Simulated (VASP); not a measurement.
# GaSb (F-43m) in VASP: a series of runs

GaSb is run at these levels: PBE; tasks: single point.

All numbers are computed with VASP 6.6.1; they aren't measurements. Logs are shortened: lines on timing, memory, paths and dates and some standing lists are left out, and cuts for length are marked.

## (1) The cell of the first run

It takes space group F-43m (No. 216, cubic). The conventional cell has a = 6.363 Å, b = 6.363 Å, c = 6.363 Å, α = 90.00°, β = 90.00°, γ = 90.00°. Within 3.6 Å of Ga (site symmetry -43m) lie 4 Sb at 2.76 Å. Within 3.6 Å of Sb (site symmetry -43m) lie 4 Ga at 2.76 Å.

## (2) Single point, PBE (Bi replaced by Sb, lengths x 0.980, strained)

INCAR reads:

```
SYSTEM = GaSb
PREC = Accurate
ENCUT = 500
EDIFF = 1E-6
ISMEAR = 0
SIGMA = 0.1
LREAL = .False.
LASPH = .True.
NELM = 120
ALGO = Normal
ISIF = 2
LWAVE = .False.
LCHARG = .False.
GGA = PE
NBANDS = 16
GGA_COMPAT = .False.
```

KPOINTS reads:

```
regular mesh
0
Gamma
  6 6 6
  0 0 0
```

POSCAR reads:

```
GaSb
1.0
    0.0000000000      3.1815159447      3.1815159447
    3.1815159447      0.0000000000      3.1815159447
    3.1815159447      3.1815159447      0.0000000000
Ga Sb
1 1
Direct
    0.2500000000      0.2500000000      0.2500000000
    0.0000000000      0.0000000000      0.0000000000
```

Potentials or basis: VASP PAW PBE potentials, release 64 (Ga_d, Sb).

Command:

```bash
$ cat potpaw_PBE.64/Ga_d/POTCAR potpaw_PBE.64/Sb/POTCAR > POTCAR
$ mpirun -np 1 vasp_std > vasp.out
```

OUTCAR:

```text
SYSTEM = GaSb
   PREC = Accurate
   ENCUT = 500
   EDIFF = 1E-6
   ISMEAR = 0
   LREAL = .False.
   LASPH = .True.
   NELM = 120
   ISIF = 2
   GGA = PE

 ion  position               nearest neighbor table
   1  0.250  0.250  0.250-   2 2.76   2 2.76   2 2.76   2 2.76
   2  0.000  0.000  0.000-   1 2.76   1 2.76   1 2.76   1 2.76

  LATTYP: Found a face centered cubic cell.
 ALAT       =     6.3630318894

  Lattice vectors:

 A1 = (   0.0000000000,   3.1815159447,   3.1815159447)
 A2 = (   3.1815159447,   0.0000000000,   3.1815159447)
 A3 = (   3.1815159447,   3.1815159447,   0.0000000000)

Analysis of symmetry for initial positions (statically):
=====================================================================
 Subroutine PRICEL returns:
 Original cell was already a primitive cell.

 Routine SETGRP: Setting up the symmetry group for a
 face centered cubic supercell.

 Subroutine GETGRP returns: Found 24 space group operations
 (whereof 24 operations were pure point group operations)
 out of a pool of 48 trial point group operations.

The static configuration has the point symmetry T_d .

Analysis of symmetry for dynamics (positions and initial velocities):
=====================================================================
 Subroutine PRICEL returns:
 Original cell was already a primitive cell.

 Routine SETGRP: Setting up the symmetry group for a
 face centered cubic supercell.

 Subroutine GETGRP returns: Found 24 space group operations
 (whereof 24 operations were pure point group operations)
 out of a pool of 48 trial point group operations.

The dynamic configuration has the point symmetry T_d .

 Subroutine INISYM returns: Found 24 space group operations
 (whereof 24 operations are pure point group operations),
 and found     1 'primitive' translations

----------------------------------------------------------------------------------------

                                     Primitive cell

  volume of cell :      64.4069

  direct lattice vectors                    reciprocal lattice vectors
     0.000000000  3.181515945  3.181515945    -0.157157785  0.157157785  0.157157785
     3.181515945  0.000000000  3.181515945     0.157157785 -0.157157785  0.157157785
     3.181515945  3.181515945  0.000000000     0.157157785  0.157157785 -0.157157785

  length of vectors
[... 71 lines left out ...]
   ENCUT  =  500.0 eV  36.75 Ry    6.06 a.u.   8.20  8.20  8.20*2*pi/ulx,y,z
   NELM   =    120;   NELMIN=  2; NELMDL= -5     # of ELM steps
   EDIFF  = 0.1E-05   stopping-criterion for ELM
   LREAL  =      F    real-space projection
   EDIFFG = 0.1E-04   stopping-criterion for IOM
   NSW    =      0    number of steps for IOM
   IBRION =     -1    ionic relax: 0-MD 1-quasi-New 2-CG
   NFREE  =      0    steps in history (QN), initial steepest desc. (CG)
   ISIF   =      2    stress and relaxation
   ISYM   =      2    0-nonsym 1-usesym 2-fastsym
   POTIM  = 0.5000    time-step for ionic-motion
   TEBEG  =    0.0;   TEEND  =   0.0 temperature during run
   PSTRESS=    0.0 pullay stress
   NELECT =      18.0000    total number of electrons
   NUPDOWN=      -1.0000    fix difference up-down
   EMIN   =  10.00;   EMAX   =-10.00  energy-range for DOS
   EFERMI =   0.00;   METHOD = LEGACY
   ISMEAR =     0;   SIGMA  =   0.10  broadening in eV -4-tet -1-fermi 0-gaus
   EFERMI_NEDOS =   21; number of points for ismear=-14 and -15
   IALGO  =     38    algorithm
   IMIX   =      4    mixing-type and parameters
     AMIX     =   0.40;   BMIX     =  1.00
     AMIX_MAG =   1.60;   BMIX_MAG =  1.00
  volume/ion in A,a.u.               =      32.20       217.32
  Fermi-wavevector in a.u.,A,eV,Ry     =   1.070340  2.022648 15.587198  1.145627
  Thomas-Fermi vector in A             =   2.206047
   LORBIT       =      0    0 simple, 1 ext, 2 COOP (PROOUT), +10 PAW based schemes
   GGA     = PE    functional components
   LHFCALC =     F    Hartree Fock is set to
   AEXX    =    0.0000 exact exchange contribution
   IVDW    =     0    specifies the selected vdW correction
   LEPSILON=     F    determine dielectric tensor
   LRPA    =     F    only Hartree local field effects (RPA)
 non-spin polarized calculation
 Gauss-broadening in eV      SIGMA  =   0.10
  energy-cutoff  :      500.00
  volume of cell :       64.41
 maximum number of plane-waves:      1660
 NGX is ok and might be reduce to    36
   NGX = 17   NGY = 17   NGZ = 17

 number of electron      18.0000010 magnetization

 Free energy of the ion-electron system (eV)
  ---------------------------------------------------
  ext. energy  EPLUGINS =         0.00000000
  ---------------------------------------------------
  free energy    TOTEN  =        -7.30756575 eV

  energy without entropy =       -7.30673011  energy(sigma->0) =       -7.30714793

 E-fermi :   3.7762     XC(G=0):  -8.5779

 val. band max:        3.7498824498   @ k =   0.0000   0.0000   0.0000
 cond. band min:       3.9279535178   @ k =   0.5000   0.0000   0.0000
 fundamental gap:      0.1780710679
 Fermi energy:         3.7762492904

 k-point     1 :       0.0000    0.0000    0.0000
  band No.  band energies     occupation
      1     -11.1022      2.00000
      2     -11.1022      2.00000
      3     -11.1022      2.00000
      4     -11.0683      2.00000
      5     -11.0683      2.00000
      6      -6.9692      2.00000
[... 281 lines left out ...]
      3     -11.0871      2.00000
      4     -11.0729      2.00000
      5     -11.0668      2.00000
      6      -4.9422      2.00000
[... 8 lines left out ...]
     15      13.1484      0.00000
     16      14.5272      0.00000

------------------------ aborting loop because EDIFF is reached ----------------------------------------

  FORCE on cell =-STRESS in cart. coord.  units (eV):
  Direction    XX          YY          ZZ          XY          YZ          ZX
  --------------------------------------------------------------------------------------
  -------------------------------------------------------------------------------------
  Total       -1.0340896     -1.0340896     -1.0340896      0.0000000      0.0000000     -0.0000000
  in kB      -25.7238775    -25.7238775    -25.7238775      0.0000000      0.0000000     -0.0000000
  external PRESSURE =     -25.7238775 kB  Pullay stress =       0.0000000 kB

 VOLUME and BASIS-vectors are now :
 -----------------------------------------------------------------------------
  energy-cutoff  :      500.00
  volume of cell :       64.41
      direct lattice vectors                 reciprocal lattice vectors
     0.000000000  3.181515945  3.181515945    -0.157157785  0.157157785  0.157157785
     3.181515945  0.000000000  3.181515945     0.157157785 -0.157157785  0.157157785
     3.181515945  3.181515945  0.000000000     0.157157785  0.157157785 -0.157157785

 POSITION                                       TOTAL-FORCE (eV/Angst)
 -----------------------------------------------------------------------------------
      1.59076      1.59076      1.59076        -0.000000      0.000000      0.000000
      0.00000      0.00000      0.00000         0.000000     -0.000000     -0.000000
 -----------------------------------------------------------------------------------
    total drift:                               -0.000000     -0.000000     -0.000000

  FREE ENERGIE OF THE ION-ELECTRON SYSTEM (eV)
  ---------------------------------------------------
  free  energy   TOTEN  =        -7.3075657467 eV

  energy  without entropy=       -7.3067301120  energy(sigma->0) =       -7.30714793
```

OSZICAR:

```text
N       E                     dE             d eps       ncg     rms          rms(c)
DAV:   1     0.857072478897E+02    0.85707E+02   -0.79723E+03   512   0.126E+03
DAV:   2    -0.470983721251E+00   -0.86178E+02   -0.83737E+02   600   0.306E+02
DAV:   3    -0.722315658668E+01   -0.67522E+01   -0.67356E+01   600   0.668E+01
DAV:   4    -0.734523405642E+01   -0.12208E+00   -0.12206E+00   640   0.995E+00
DAV:   5    -0.734827647135E+01   -0.30424E-02   -0.30424E-02   688   0.137E+00    0.275E+00
DAV:   6    -0.731366152680E+01    0.34615E-01   -0.63533E-02   752   0.362E+00    0.163E+00
DAV:   7    -0.730588060561E+01    0.77809E-02   -0.30585E-02   536   0.134E+00    0.348E-01
DAV:   8    -0.730695783658E+01   -0.10772E-02   -0.42960E-03   688   0.703E-01    0.624E-02
DAV:   9    -0.730745746349E+01   -0.49963E-03   -0.60268E-04   576   0.203E-01    0.285E-02
DAV:  10    -0.730755750595E+01   -0.10004E-03   -0.11136E-04   648   0.536E-02    0.889E-03
DAV:  11    -0.730756456654E+01   -0.70606E-05   -0.13231E-05   616   0.309E-02    0.459E-03
DAV:  12    -0.730756585913E+01   -0.12926E-05   -0.18910E-06   608   0.743E-03    0.246E-03
DAV:  13    -0.730756574674E+01    0.11240E-06   -0.62778E-08   416   0.225E-03
   1 F= -.73075657E+01 E0= -.73071479E+01  d E =-.835635E-03
```

stdout:

```text
POSCAR found type information on POSCAR GaSb
 POSCAR found :  2 types and       2 ions
 scaLAPACK will be used
 LDA part: xc-table for (Slater+PW92), standard interpolation
 POSCAR, INCAR and KPOINTS ok, starting setup
 FFT: planning ... GRIDC
 FFT: planning ... GRID_SOFT
 FFT: planning ... GRID
 WAVECAR not read
 entering main loop
```

It took 19 s on 1 thread of Intel Xeon Platinum 8375C at 2.90GHz (Ice Lake), shared host; peak memory 0.21 GiB.

Results:

| Property | Result |
| --- | --- |
| Free energy | -7.3076 eV |
| Pressure | -2.6 GPa |
| Band gap on the k mesh | zero (filled and empty bands touch) |

Caveat: the cell differs from its parent crystal (Bi replaced by Sb, lengths x 0.980, strained); spin-orbit coupling is left out, which moves the levels of the heavy elements.

## (3) Single point, PBE (Bi replaced by Sb, lengths x 0.980, strained)

INCAR reads:

```
SYSTEM = GaSb
PREC = Accurate
ENCUT = 500
EDIFF = 1E-6
ISMEAR = 0
SIGMA = 0.1
LREAL = .FALSE.
LASPH = .TRUE.
NELM = 120
ALGO = Normal
ISIF = 2
LWAVE = .FALSE.
LCHARG = .TRUE.
GGA = PE
LELF = .TRUE.
LVHAR = .TRUE.
NBANDS = 16
GGA_COMPAT = .FALSE.
```

KPOINTS reads:

```
Automatic mesh
0
G
  12 12 12
  0 0 0
```

POSCAR is that of step 2.

Potentials or basis: VASP PAW PBE potentials, release 64 (Ga_d, Sb).

Command:

```bash
$ cat potpaw_PBE.64/Ga_d/POTCAR potpaw_PBE.64/Sb/POTCAR > POTCAR
$ mpirun -np 1 vasp_std > vasp.out
```

It took 78 s on 1 thread of Intel Xeon Platinum 8375C at 2.90GHz (Ice Lake), shared host; peak memory 0.24 GiB.

The run converged. Its results:

| Item | Value |
| --- | --- |
| Free energy | -7.3349 eV |
| Pressure | -2.6 GPa |
| Band gap on the k mesh | zero (filled and empty bands touch) |

Levels at points of the mesh, in eV from the Fermi level:
```
           k point  band 7  band 8  band 9  band 10  band 11  band 12
(0.00, 0.00, 0.00)   -0.81   -0.05   -0.05    -0.05     2.75     2.75
(0.50, 0.00, 0.00)   -5.89   -1.03   -1.03     0.13     3.68     3.68
(0.50, 0.50, 0.00)   -6.36   -2.24   -2.24     0.95     1.41     7.88
```

Caveat: the cell differs from its parent crystal (Bi replaced by Sb, lengths x 0.980, strained); spin-orbit coupling is left out, which moves the levels of the heavy elements.
